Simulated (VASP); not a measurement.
# Li4Si (Pm-3m) in VASP: a series of runs

Runs on Li4Si. Level: PBE. Tasks: single point.

Everything below comes from runs of VASP 6.6.1. Logs are shortened: lines on timing, memory, paths and dates and some standing lists are left out, and cuts for length are marked.

## Step 1: The cell of the first run

The structure is cubic, space group Pm-3m (No. 221). Conventional cell: a = 4.398 Å, b = 4.398 Å, c = 4.398 Å, α = 90.00°, β = 90.00°, γ = 90.00°. Li (site symmetry 4/mmm) has 2 Li at 2.20 Å within 2.9 Å. Within 2.9 Å of Li (site symmetry m-3m) lie 6 Li at 2.20 Å. Within 4.1 Å of Si (site symmetry m-3m) lie 20 Li at 3.11 to 3.81 Å.

The cell was generated, and may not be a known phase.

## Step 2: Single point, PBE

INCAR reads:

```
ALGO = Normal
EDIFF = 1E-6
ENCUT = 750
GGA = PE
GGA_COMPAT = False
ISIF = 2
ISMEAR = 0
LASPH = True
LCHARG = False
LREAL = False
LWAVE = False
NBANDS = 16
NELM = 120
PREC = Accurate
SIGMA = 0.2
```

KPOINTS reads:

```
k-points
0
Gamma
  4 4 4
```

POSCAR reads:

```
Li4Si
1.0
    4.3975642007      0.0000000000      0.0000000000
    0.0000000000      4.3975642007      0.0000000000
    0.0000000000      0.0000000000      4.3975642007
Li Si
4 1
Direct
    0.0000000000      0.5000000000      0.5000000000
    0.5000000000      0.0000000000      0.5000000000
    0.5000000000      0.5000000000      0.0000000000
    0.5000000000      0.5000000000      0.5000000000
    0.0000000000      0.0000000000      0.0000000000
```

Potentials or basis: VASP PAW PBE potentials, release 64 (Li_sv, Si).

On the command line:

```
> cat potpaw_PBE.64/Li_sv/POTCAR potpaw_PBE.64/Si/POTCAR > POTCAR
> mpirun -np 1 vasp_std > vasp.out
```

OUTCAR:

```text
EDIFF = 1E-6
   ENCUT = 750
   GGA = PE
   ISIF = 2
   ISMEAR = 0
   LASPH = True
   LREAL = False
   NELM = 120
   PREC = Accurate

 ion  position               nearest neighbor table
   1  0.000  0.500  0.500-   4 2.20   4 2.20
   2  0.500  0.000  0.500-   4 2.20   4 2.20
   3  0.500  0.500  0.000-   4 2.20   4 2.20
   4  0.500  0.500  0.500-   1 2.20   2 2.20   3 2.20   3 2.20   2 2.20   1 2.20
   5  0.000  0.000  0.000-

  LATTYP: Found a simple cubic cell.
 ALAT       =     4.3975642007

  Lattice vectors:

 A1 = (   4.3975642007,   0.0000000000,   0.0000000000)
 A2 = (   0.0000000000,   4.3975642007,   0.0000000000)
 A3 = (   0.0000000000,   0.0000000000,   4.3975642007)

Analysis of symmetry for initial positions (statically):
=====================================================================
 Subroutine PRICEL returns:
 Original cell was already a primitive cell.

 Routine SETGRP: Setting up the symmetry group for a
 simple cubic supercell.

 Subroutine GETGRP returns: Found 48 space group operations
 (whereof 48 operations were pure point group operations)
 out of a pool of 48 trial point group operations.

The static configuration has the point symmetry O_h .

Analysis of symmetry for dynamics (positions and initial velocities):
=====================================================================
 Subroutine PRICEL returns:
 Original cell was already a primitive cell.

 Routine SETGRP: Setting up the symmetry group for a
 simple cubic supercell.

 Subroutine GETGRP returns: Found 48 space group operations
 (whereof 48 operations were pure point group operations)
 out of a pool of 48 trial point group operations.

The dynamic configuration has the point symmetry O_h .

 Subroutine INISYM returns: Found 48 space group operations
 (whereof 48 operations are pure point group operations),
 and found     1 'primitive' translations

----------------------------------------------------------------------------------------

                                     Primitive cell

  volume of cell :      85.0426

  direct lattice vectors                    reciprocal lattice vectors
     4.397564201  0.000000000  0.000000000     0.227398613  0.000000000  0.000000000
     0.000000000  4.397564201  0.000000000     0.000000000  0.227398613  0.000000000
     0.000000000  0.000000000  4.397564201     0.000000000  0.000000000  0.227398613

  length of vectors
[... 77 lines left out ...]
   IBRION =     -1    ionic relax: 0-MD 1-quasi-New 2-CG
   NFREE  =      0    steps in history (QN), initial steepest desc. (CG)
   ISIF   =      2    stress and relaxation
   ISYM   =      2    0-nonsym 1-usesym 2-fastsym
   POTIM  = 0.5000    time-step for ionic-motion
   TEBEG  =    0.0;   TEEND  =   0.0 temperature during run
   PSTRESS=    0.0 pullay stress
   NELECT =      16.0000    total number of electrons
   NUPDOWN=      -1.0000    fix difference up-down
   EMIN   =  10.00;   EMAX   =-10.00  energy-range for DOS
   EFERMI =   0.00;   METHOD = LEGACY
   ISMEAR =     0;   SIGMA  =   0.20  broadening in eV -4-tet -1-fermi 0-gaus
   EFERMI_NEDOS =   21; number of points for ismear=-14 and -15
   IALGO  =     38    algorithm
   IMIX   =      4    mixing-type and parameters
     AMIX     =   0.40;   BMIX     =  1.00
     AMIX_MAG =   1.60;   BMIX_MAG =  1.00
  volume/ion in A,a.u.               =      17.01       114.78
  Fermi-wavevector in a.u.,A,eV,Ry     =   0.938072  1.772698 11.972831  0.879978
  Thomas-Fermi vector in A             =   2.065246
   LORBIT       =      0    0 simple, 1 ext, 2 COOP (PROOUT), +10 PAW based schemes
   GGA     = PE    functional components
   LHFCALC =     F    Hartree Fock is set to
   AEXX    =    0.0000 exact exchange contribution
   IVDW    =     0    specifies the selected vdW correction
   LEPSILON=     F    determine dielectric tensor
   LRPA    =     F    only Hartree local field effects (RPA)
 non-spin polarized calculation
 Gauss-broadening in eV      SIGMA  =   0.20
  energy-cutoff  :      750.00
  volume of cell :       85.04
 maximum number of plane-waves:      3984
 NGX is ok and might be reduce to    40

 number of electron      15.9999990 magnetization

 Free energy of the ion-electron system (eV)
  ---------------------------------------------------
  ext. energy  EPLUGINS =         0.00000000
  ---------------------------------------------------
  free energy    TOTEN  =       -10.85184318 eV

  energy without entropy =      -10.79412307  energy(sigma->0) =      -10.82298312

 E-fermi :   2.2554     XC(G=0):  -8.1549

 val. band max:        2.2318608646   @ k =   0.5000   0.2500   0.0000
 cond. band min:       2.5801109362   @ k =   0.0000   0.0000   0.0000
 fundamental gap:      0.3482500716
 Fermi energy:         2.2554034294

 k-point     1 :       0.0000    0.0000    0.0000
  band No.  band energies     occupation
      1     -45.2718      2.00000
      2     -44.1912      2.00000
      3     -44.1912      2.00000
      4     -44.1900      2.00000
      5      -5.0740      2.00000
      6       1.3948      2.00000
[... 167 lines left out ...]
      3     -44.1966      2.00000
      4     -44.1966      2.00000
      5      -3.5293      2.00000
      6       0.4639      2.00000
[... 8 lines left out ...]
     15      10.6333      0.00000
     16      12.8733      0.00000

------------------------ aborting loop because EDIFF is reached ----------------------------------------

  FORCE on cell =-STRESS in cart. coord.  units (eV):
  Direction    XX          YY          ZZ          XY          YZ          ZX
  --------------------------------------------------------------------------------------
  -------------------------------------------------------------------------------------
  Total       -0.1197009     -0.1197009     -0.1197009      0.0000000      0.0000000      0.0000000
  in kB       -2.2551286     -2.2551286     -2.2551286      0.0000000      0.0000000      0.0000000
  external PRESSURE =      -2.2551286 kB  Pullay stress =       0.0000000 kB

 VOLUME and BASIS-vectors are now :
 -----------------------------------------------------------------------------
  energy-cutoff  :      750.00
  volume of cell :       85.04
      direct lattice vectors                 reciprocal lattice vectors
     4.397564201  0.000000000  0.000000000     0.227398613  0.000000000  0.000000000
     0.000000000  4.397564201  0.000000000     0.000000000  0.227398613  0.000000000
     0.000000000  0.000000000  4.397564201     0.000000000  0.000000000  0.227398613

 POSITION                                       TOTAL-FORCE (eV/Angst)
 -----------------------------------------------------------------------------------
      0.00000      2.19878      2.19878         0.000000      0.000000      0.000000
      2.19878      0.00000      2.19878         0.000000      0.000000      0.000000
      2.19878      2.19878      0.00000         0.000000      0.000000      0.000000
      2.19878      2.19878      2.19878         0.000000      0.000000      0.000000
      0.00000      0.00000      0.00000         0.000000      0.000000      0.000000
 -----------------------------------------------------------------------------------
    total drift:                                0.000000      0.000000     -0.000000

  FREE ENERGIE OF THE ION-ELECTRON SYSTEM (eV)
  ---------------------------------------------------
  free  energy   TOTEN  =       -10.8518431773 eV

  energy  without entropy=      -10.7941230716  energy(sigma->0) =      -10.82298312
```

OSZICAR:

```text
N       E                     dE             d eps       ncg     rms          rms(c)
DAV:   1     0.736561733071E+02    0.73656E+02   -0.83860E+03   320   0.124E+03
DAV:   2     0.439059358968E+01   -0.69266E+02   -0.65568E+02   384   0.269E+02
DAV:   3    -0.101992082833E+02   -0.14590E+02   -0.14119E+02   624   0.557E+01
DAV:   4    -0.108940507629E+02   -0.69484E+00   -0.69368E+00   464   0.215E+01
DAV:   5    -0.109378192801E+02   -0.43769E-01   -0.43766E-01   544   0.345E+00    0.232E+00
DAV:   6    -0.108516548366E+02    0.86164E-01   -0.82317E-02   384   0.157E+00    0.110E+00
DAV:   7    -0.108514612164E+02    0.19362E-03   -0.21055E-02   416   0.681E-01    0.435E-01
DAV:   8    -0.108517652792E+02   -0.30406E-03   -0.22107E-03   560   0.310E-01    0.151E-01
DAV:   9    -0.108518670613E+02   -0.10178E-03   -0.69361E-04   392   0.177E-01    0.693E-02
DAV:  10    -0.108518450749E+02    0.21986E-04   -0.11861E-04   504   0.693E-02    0.614E-03
DAV:  11    -0.108518432858E+02    0.17890E-05   -0.52622E-06   488   0.151E-02    0.369E-03
DAV:  12    -0.108518431773E+02    0.10854E-06   -0.32023E-07   296   0.440E-03
   1 F= -.10851843E+02 E0= -.10822983E+02  d E =-.577201E-01
```

stdout:

```text
POSCAR found type information on POSCAR LiSi
 POSCAR found :  2 types and       5 ions
 scaLAPACK will be used
 LDA part: xc-table for (Slater+PW92), standard interpolation
 POSCAR, INCAR and KPOINTS ok, starting setup
 FFT: planning ... GRIDC
 FFT: planning ... GRID_SOFT
 FFT: planning ... GRID
 WAVECAR not read
 entering main loop
```

Run time: 16 s. Hardware: 1 thread of Intel Xeon 8481C, shared host; peak memory 0.23 GiB.

What came out:

* Free energy: -10.8518 eV
* Pressure: -0.2 GPa
* Band gap on the k mesh: zero (bands 8 and 9 overlap by 1.19 eV)

Levels at points of the mesh, in eV from the Fermi level:
| k point | band 4 | band 5 | band 6 | band 7 | band 8 | band 9 | band 10 | band 11 | band 12 | band 13 |
| --- | --- | --- | --- | --- | --- | --- | --- | --- | --- | --- |
| (0.00, 0.00, 0.00) | -46.45 | -7.33 | -0.86 | -0.86 | -0.86 | 0.32 | 3.72 | 3.72 | 3.78 | 3.78 |
| (0.50, 0.00, 0.00) | -46.45 | -6.87 | -3.17 | 0.53 | 0.53 | 1.23 | 1.23 | 1.52 | 2.83 | 3.58 |
| (0.50, 0.50, 0.00) | -46.45 | -6.35 | -2.41 | -2.41 | -1.03 | 1.28 | 2.32 | 3.17 | 4.26 | 4.26 |
| (0.50, 0.50, 0.50) | -46.45 | -5.78 | -1.79 | -1.79 | -1.79 | -0.35 | 0.91 | 0.91 | 0.91 | 8.38 |

## Step 3: Single point, PBE

This run uses another cell than the first one, of 22.40 Å³/atom.

INCAR reads:

```
SYSTEM = Li4Si
PREC = Accurate
ENCUT = 750
EDIFF = 1E-6
ISMEAR = 0
SIGMA = 0.2
LREAL = .FALSE.
LASPH = .TRUE.
NELM = 120
ALGO = Normal
ISIF = 2
LWAVE = .FALSE.
LCHARG = .TRUE.
GGA = PE
LELF = .TRUE.
LVHAR = .TRUE.
NBANDS = 16
GGA_COMPAT = .FALSE.
```

KPOINTS reads:

```
Automatic mesh
0
G
  4 4 4
  0 0 0
```

POSCAR reads:

```
Li4Si
1.0
    4.8206091513      0.0000000000      0.0000000000
    0.0000000000      4.8206091513      0.0000000000
    0.0000000000      0.0000000000      4.8206091513
Li Si
4 1
Direct
    0.0000000000      0.5000000000      0.5000000000
    0.5000000000      0.0000000000      0.5000000000
    0.5000000000      0.5000000000      0.0000000000
    0.0000000000      0.0000000000      0.0000000000
    0.5000000000      0.5000000000      0.5000000000
```

Potentials or basis: VASP PAW PBE potentials, release 64 (Li_sv, Si).

On the command line:

```
> cat potpaw_PBE.64/Li_sv/POTCAR potpaw_PBE.64/Si/POTCAR > POTCAR
> mpirun -np 1 vasp_std > vasp.out
```

It took 45 s on 1 thread of Intel Xeon (Emerald Rapids), shared host; peak memory 0.31 GiB.

The run converged. Its results:

```
Free energy            : -12.8468 eV
Pressure               : 0.1 GPa
Band gap on the k mesh : 0.18 eV (least direct gap 0.23 eV)
```

Levels at points of the mesh, in eV from the valence-band top:
```csv
k point,band 5,band 6,band 7,band 8,band 9,band 10,band 11,band 12
"(0.00, 0.00, 0.00)",-6.32,-0.61,-0.61,-0.61,0.18,4.05,4.05,4.79
"(0.50, 0.00, 0.00)",-6.18,-2.14,-0.16,-0.16,1.70,3.15,3.15,3.34
"(0.50, 0.50, 0.00)",-6.10,-1.28,-1.28,-0.04,0.19,3.92,3.92,4.50
"(0.50, 0.50, 0.50)",-6.09,-0.29,-0.29,-0.29,0.57,0.57,0.57,2.49
```

A k mesh can miss the band edges.

The gap in the log of VASP goes by the Fermi energy; the results here count the filled bands.